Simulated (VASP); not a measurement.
# SiC (Cmm2) in VASP: a series of runs, part 2 of 2

VASP 6.6.1. Earlier steps stand in the parts before.

### 3 Single point, r2SCAN (atom 5 (C) moved +0.080 Å along Cartesian [0 0 1])

File POSCAR:

```
SiC
1.0
    4.3562899640      0.0000000000      0.0000000000
    0.0000000000     -4.3562899640      0.0000000000
    0.0000000000      0.0000000000     -4.3562899640
Si C
4 4
Direct
    0.0000000000      0.0000000000      0.0000000000
    0.5000000000      0.5000000000      0.0000000000
    0.5000000000      0.0000000000      0.5000000000
    0.0000000000      0.5000000000      0.5000000000
    0.7500000000      0.7500000000      0.7316357495
    0.2500000000      0.2500000000      0.7500000000
    0.2500000000      0.7500000000      0.2500000000
    0.7500000000      0.2500000000      0.2500000000
```

File INCAR.step1:

```
  PREC = Accurate
  ENCUT = 520
  ISMEAR = 0
  SIGMA = 0.05
  LREAL = False
  LASPH = True
  NELM = 60
  NBANDS = 26
  GGA = PE
  ALGO = Normal
  EDIFF = 1E-4
  LWAVE = True
  LCHARG = False
```

File INCAR.step2:

```
  PREC = Accurate
  ENCUT = 520
  EDIFF = 1E-6
  ISMEAR = 0
  SIGMA = 0.05
  LREAL = False
  LASPH = True
  NELM = 60
  ALGO = Normal
  ISIF = 2
  LWAVE = False
  LCHARG = False
  METAGGA = R2SCAN
  LMIXTAU = True
  NBANDS = 26
  ISTART = 1
```

File KPOINTS:

```
Automatic mesh
0
Gamma
  6 6 6
```

Potentials or basis: VASP PAW PBE potentials, release 64 (Si, C).

Run with:

```bash
$ cat potpaw_PBE.64/Si/POTCAR potpaw_PBE.64/C/POTCAR > POTCAR
$ cp INCAR.step1 INCAR
$ mpirun -np 1 vasp_std > vasp.out
$ cp INCAR.step2 INCAR
$ mpirun -np 1 vasp_std > vasp.out
```

OUTCAR:

```text
PREC = Accurate
   ENCUT = 520
   EDIFF = 1E-6
   ISMEAR = 0
   LREAL = False
   LASPH = True
   NELM = 60
   ISIF = 2
   METAGGA = R2SCAN
   ISTART = 1

 ion  position               nearest neighbor table
   1  0.000  0.000  0.000-   6 1.89   7 1.89   8 1.89   5 1.93   3 3.08   4 3.08   2 3.08   3 3.08
                             4 3.08   2 3.08   4 3.08   4 3.08   2 3.08   3 3.08   3 3.08   2 3.08
   2  0.500  0.500  0.000-   6 1.89   7 1.89   8 1.89   5 1.93   3 3.08   4 3.08   1 3.08   3 3.08
                             4 3.08   1 3.08   3 3.08   3 3.08   1 3.08   4 3.08   4 3.08   1 3.08
   3  0.500  0.000  0.500-   5 1.84   6 1.89   7 1.89   8 1.89   2 3.08   4 3.08   1 3.08   1 3.08
                             2 3.08   2 3.08   4 3.08   2 3.08   1 3.08   4 3.08   1 3.08   4 3.08
   4  0.000  0.500  0.500-   5 1.84   6 1.89   7 1.89   8 1.89   2 3.08   3 3.08   1 3.08   1 3.08
                             2 3.08   1 3.08   3 3.08   1 3.08   2 3.08   3 3.08   2 3.08   3 3.08
   5  0.750  0.750  0.732-   3 1.84   4 1.84   1 1.93   2 1.93
   6  0.250  0.250  0.750-   1 1.89   2 1.89   3 1.89   4 1.89
   7  0.250  0.750  0.250-   1 1.89   2 1.89   3 1.89   4 1.89
   8  0.750  0.250  0.250-   1 1.89   2 1.89   3 1.89   4 1.89
[... 208 lines left out ...]
      2      -3.1118      2.00000
      3      -3.1007      2.00000
      4      -3.0979      2.00000
      5      -0.1090      2.00000
      6      -0.0480      2.00000
[... 685 lines left out ...]
     25      17.6324      0.00000
     26      17.6768      0.00000

 [... further k-points ...]

------------------------ aborting loop because EDIFF is reached ----------------------------------------

  FORCE on cell =-STRESS in cart. coord.  units (eV):
  Direction    XX          YY          ZZ          XY          YZ          ZX
  --------------------------------------------------------------------------------------
  -------------------------------------------------------------------------------------
  Total        0.1070583      0.1070583     -0.1068245      0.6144847      0.0000000      0.0000000
  in kB        2.0748200      2.0748200     -2.0702892     11.9088910      0.0000000      0.0000000
  external PRESSURE =       0.6931170 kB  Pullay stress =       0.0000000 kB

 VOLUME and BASIS-vectors are now :
 -----------------------------------------------------------------------------
  energy-cutoff  :      520.00
  volume of cell :       82.67
      direct lattice vectors                 reciprocal lattice vectors
     4.356289964  0.000000000  0.000000000     0.229553131  0.000000000  0.000000000
     0.000000000 -4.356289964  0.000000000     0.000000000 -0.229553131  0.000000000
     0.000000000  0.000000000 -4.356289964     0.000000000  0.000000000 -0.229553131

 POSITION                                       TOTAL-FORCE (eV/Angst)
 -----------------------------------------------------------------------------------
      0.00000      0.00000      0.00000        -0.172871      0.172871      0.363120
      2.17814     -2.17814      0.00000         0.172871     -0.172871      0.363120
      2.17814      0.00000     -2.17814        -0.249394     -0.249394      0.419385
      0.00000     -2.17814     -2.17814         0.249394      0.249394      0.419385
      3.26722     -3.26722     -3.18722         0.000000      0.000000     -1.916364
      1.08907     -1.08907     -3.26722         0.000000      0.000000     -0.086998
      1.08907     -3.26722     -1.08907         0.000000      0.000000      0.219176
      3.26722     -1.08907     -1.08907         0.000000      0.000000      0.219176
 -----------------------------------------------------------------------------------
    total drift:                                0.000000     -0.000000      0.000022

  FREE ENERGIE OF THE ION-ELECTRON SYSTEM (eV)
  ---------------------------------------------------
  free  energy   TOTEN  =       -77.2314989036 eV

  energy  without entropy=      -77.2314989036  energy(sigma->0) =      -77.23149890
```

Wall time 1.7 min (1 thread of Intel Xeon 6975P-C (Granite Rapids), shared host); peak memory 0.23 GiB.

What came out:

```yaml
Free_energy: -77.2315 eV
Pressure: 0.1 GPa
Largest_force: 1.916 eV/Å
Band_gap_on_the_k_mesh: 1.62 eV
```

Forces on the atoms (eV/Å):
```
Si  -0.173  0.173  0.363
Si   0.173 -0.173  0.363
Si  -0.249 -0.249  0.419
Si   0.249  0.249  0.419
C    0.000  0.000 -1.916
C    0.000  0.000 -0.087
C    0.000  0.000  0.219
C    0.000  0.000  0.219
```

Stress tensor (GPa, compression positive):
```
 0.21  1.19  0.00
 1.19  0.21  0.00
 0.00  0.00 -0.21
```

Caveat: the cell differs from its parent crystal (atom 5 (C) moved +0.080 Å along Cartesian [0 0 1]); the PAW data sets were made with another functional, which shifts forces and pressure a little. A k mesh can miss the band edges.

### 4 Single point, r2SCAN (atom 5 (C) moved -0.040 Å along Cartesian [0 0 1])

Edit POSCAR of step 3 so:

```diff
@@ -12,3 +12,3 @@
     0.0000000000      0.5000000000      0.5000000000
-    0.7500000000      0.7500000000      0.7316357495
+    0.7500000000      0.7500000000      0.7591821252
     0.2500000000      0.2500000000      0.7500000000
```

File INCAR.step1:

```
SYSTEM = SiC
  ALGO = Normal
  EDIFF = 1E-4
  ENCUT = 520
  GGA = PE
  ISMEAR = 0
  LASPH = .TRUE.
  LCHARG = .FALSE.
  LREAL = .FALSE.
  LWAVE = .TRUE.
  NBANDS = 26
  NELM = 60
  PREC = Accurate
  SIGMA = 0.05
```

File INCAR.step2:

```
SYSTEM = SiC
  ALGO = Normal
  EDIFF = 1E-6
  ENCUT = 520
  ISIF = 2
  ISMEAR = 0
  ISTART = 1
  LASPH = .TRUE.
  LCHARG = .FALSE.
  LMIXTAU = .TRUE.
  LREAL = .FALSE.
  LWAVE = .FALSE.
  METAGGA = R2SCAN
  NBANDS = 26
  NELM = 60
  PREC = Accurate
  SIGMA = 0.05
```

File KPOINTS:

```
k-points
0
G
  6 6 6
  0 0 0
```

Run with:

```bash
$ cat potpaw_PBE.64/Si/POTCAR potpaw_PBE.64/C/POTCAR > POTCAR
$ cp INCAR.step1 INCAR
$ mpirun -np 1 vasp_std > vasp.out
$ cp INCAR.step2 INCAR
$ mpirun -np 1 vasp_std > vasp.out
```

It took 2.1 min on 1 thread of Intel Xeon 6975P-C (Granite Rapids), shared host; peak memory 0.22 GiB.

The run converged. Its results:

```
Free energy            : -77.2891 eV
Pressure               : -0.1 GPa
Largest force          : 0.961 eV/Å
Band gap on the k mesh : 1.67 eV
```

Forces in eV/Å, atoms in the order of the input:
```
Si   0.115 -0.115 -0.204
Si  -0.115  0.115 -0.204
Si   0.095  0.095 -0.189
Si  -0.095 -0.095 -0.189
C    0.000  0.000  0.961
C    0.000  0.000  0.044
C    0.000  0.000 -0.110
C    0.000  0.000 -0.110
```

Stress tensor (GPa, compression positive):
```
-0.08 -0.59  0.00
-0.59 -0.08  0.00
 0.00  0.00 -0.19
```

Levels at points of the mesh, in eV from the valence-band top:
```tsv
k point	band 12	band 13	band 14	band 15	band 16	band 17	band 18	band 19	band 20	band 21
(0.00, 0.00, 0.00)	-3.39	-3.34	-0.10	-0.05	0.00	1.67	1.67	1.68	4.72	4.78
(0.50, 0.00, 0.00)	-3.56	-2.07	-2.07	-2.07	-2.07	4.49	4.49	5.67	5.68	6.84
(0.00, 0.00, 0.50)	-3.54	-2.15	-2.08	-2.06	-1.99	4.49	4.49	5.68	5.68	6.83
(0.50, 0.50, 0.00)	-4.51	-1.37	-1.29	-1.29	-1.21	5.96	6.01	6.04	6.08	9.37
(0.00, 0.50, 0.50)	-4.49	-1.33	-1.29	-1.29	-1.24	5.98	5.98	6.05	6.06	9.33
(0.50, 0.50, 0.50)	-1.16	-1.16	-1.15	-1.14	-1.05	5.95	5.95	5.95	5.95	7.63
```

Caveat: the cell differs from its parent crystal (atom 5 (C) moved -0.040 Å along Cartesian [0 0 1]); the PAW data sets were made with another functional, which shifts forces and pressure a little.

### 5 Single point, r2SCAN (atom 5 (C) moved +0.180 Å along Cartesian [0 0 1])

Edit POSCAR of step 4 so:

```diff
@@ -12,3 +12,3 @@
     0.0000000000      0.5000000000      0.5000000000
-    0.7500000000      0.7500000000      0.7591821252
+    0.7500000000      0.7500000000      0.7086804365
     0.2500000000      0.2500000000      0.7500000000
```

File INCAR.step1:

```
SYSTEM = SiC
PREC = Accurate ; ENCUT = 520
ISMEAR = 0 ; SIGMA = 0.05
LREAL = .False. ; LASPH = .True.
NELM = 60 ; NBANDS = 26
GGA = PE ; ALGO = Normal
EDIFF = 1E-4 ; LWAVE = .True.
LCHARG = .False.
```

File INCAR.step2:

```
SYSTEM = SiC
PREC = Accurate ; ENCUT = 520
EDIFF = 1E-6 ; ISMEAR = 0
SIGMA = 0.05 ; LREAL = .False.
LASPH = .True. ; NELM = 60
ALGO = Normal ; ISIF = 2
LWAVE = .False. ; LCHARG = .False.
METAGGA = R2SCAN ; LMIXTAU = .True.
NBANDS = 26 ; ISTART = 1
```

File KPOINTS:

```
Automatic mesh
0
Gamma
  6 6 6
  0 0 0
```

Run with:

```bash
$ cat potpaw_PBE.64/Si/POTCAR potpaw_PBE.64/C/POTCAR > POTCAR
$ cp INCAR.step1 INCAR
$ mpirun -np 1 vasp_std > vasp.out
$ cp INCAR.step2 INCAR
$ mpirun -np 1 vasp_std > vasp.out
```

Run time: 1.8 min. Hardware: 1 thread of Intel Xeon 6975P-C (Granite Rapids), shared host; peak memory 0.23 GiB.

Results (log left out):

- Free energy: -76.9231 eV
- Pressure: 1.1 GPa
- Largest force: 4.230 eV/Å
- Band gap on the k mesh: 1.49 eV

Forces on the atoms (eV/Å):
```
Si  -0.295  0.295  0.721
Si   0.295 -0.295  0.721
Si  -0.678 -0.678  0.997
Si   0.678  0.678  0.997
C    0.000  0.000 -4.230
C    0.000  0.000 -0.192
C    0.000  0.000  0.494
C    0.000  0.000  0.494
```

Stress tensor (GPa, compression positive):
```
 1.76  2.82  0.00
 2.82  1.76  0.00
 0.00  0.00 -0.33
```

Levels at points of the mesh, in eV from the valence-band top:
```csv
k point,band 12,band 13,band 14,band 15,band 16,band 17,band 18,band 19,band 20,band 21
"(0.00, 0.00, 0.00)",-3.55,-3.35,-0.44,-0.29,0.00,1.49,1.51,1.61,4.35,4.61
"(0.50, 0.00, 0.00)",-3.71,-2.24,-2.24,-2.18,-2.14,4.26,4.29,5.41,5.45,6.48
"(0.00, 0.00, 0.50)",-3.62,-2.60,-2.31,-2.18,-1.90,4.25,4.32,5.52,5.61,6.59
"(0.50, 0.50, 0.00)",-4.59,-1.83,-1.47,-1.45,-1.13,5.53,5.74,5.89,6.09,8.77
"(0.00, 0.50, 0.50)",-4.52,-1.62,-1.46,-1.40,-1.23,5.60,5.63,5.94,5.98,8.58
"(0.50, 0.50, 0.50)",-1.33,-1.33,-1.31,-1.21,-0.86,5.62,5.73,5.76,5.78,7.15
```

Caveat: the cell differs from its parent crystal (atom 5 (C) moved +0.180 Å along Cartesian [0 0 1]); the PAW data sets were made with another functional, which shifts forces and pressure a little. A k mesh can miss the band edges.

### 6 The runs side by side

| cell | gap on the mesh (eV) | pressure (GPa) | largest force (eV/Å) |
| --- | --- | --- | --- |
| as given, atomic positions A | 1.57 | 0.4 | 2.86 |
| as given, atomic positions B | 1.62 | 0.1 | 1.92 |
| as given, atomic positions C | 1.67 | -0.1 | 0.96 |
| as given, atomic positions D | 1.49 | 1.1 | 4.23 |

Alike in all rows: task single point; level r2SCAN; potentials or basis VASP PAW PBE potentials, release 64 (Si, C); no spin polarisation; k mesh 6 × 6 × 6; cutoff (eV) 520; smearing gaussian 0.05 eV.

Caveats: the PAW data sets were made with another functional, which shifts forces and pressure a little.

Total energies depend on the potentials used, so only differences within one code and one set of settings carry meaning.
